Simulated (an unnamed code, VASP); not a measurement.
# Two plane-wave programs on ZrB

```xyz
4
Lattice="0.0089 4.8986 4.8992 2.4543 -0.0001 2.4541 2.4544 2.4539 -0.0001" Properties=species:S:1:pos:R:3 pbc="T T T"
Zr    2.3542    2.5021    2.3601
Zr    2.3584    4.9516    4.8099
B    -0.1025    0.0506   -0.0916
B    -0.0981    2.5001    2.3581
```

Change from the starting cell: atoms moved at random (sigma 0.15 Å), then relaxed.

Alike in both runs: functional PBE; k mesh 9 × 9 × 9; occupations gaussian, width 0.05 eV; no spin polarisation.

The unnamed code relaxed the structure, and its values are those at the end. VASP's run is a single point on that final structure, the one shown.

|  | VASP | unnamed code |
| --- | --- | --- |
| version | VASP 6.6.1 | unnamed code |
| potentials or method | VASP PAW PBE potentials, release 64 (Zr_sv, B), cutoff 520 eV | scalar-relativistic, plane waves, PAW |
| valence electrons in the cell | 30 | 30 |

|  | VASP | unnamed code | unnamed code less VASP |
| --- | --- | --- | --- |
| gap on the k mesh at the Fermi level (eV) | none | none | - |
| pressure (GPa) | 0.1 | 0.0 | -0.10 |

A gap of «none» marks a metal or a gap that the smearing closes. The functional is the same, so the differences come from potentials, cutoffs and numerics.

Time and hardware:

|  | unnamed code | VASP |
| --- | --- | --- |
| wall time | 128 s | not given |
| run on | 2 threads | 1 core |
| processor | Arm Neoverse V2 | Intel Xeon 8259CL |
| launch command | `dft run input.yaml --threads 2 --pin off --max-ram 2662MiB --backend cpu --events-out ev --progress --plain --runs-dir out` | `mpirun -np 1 vasp_std > vasp.out` |

Each run was timed once on a shared host, so it is rough. The unnamed code's time covers its whole relaxation, of 6 steps. The unnamed code was a development build.
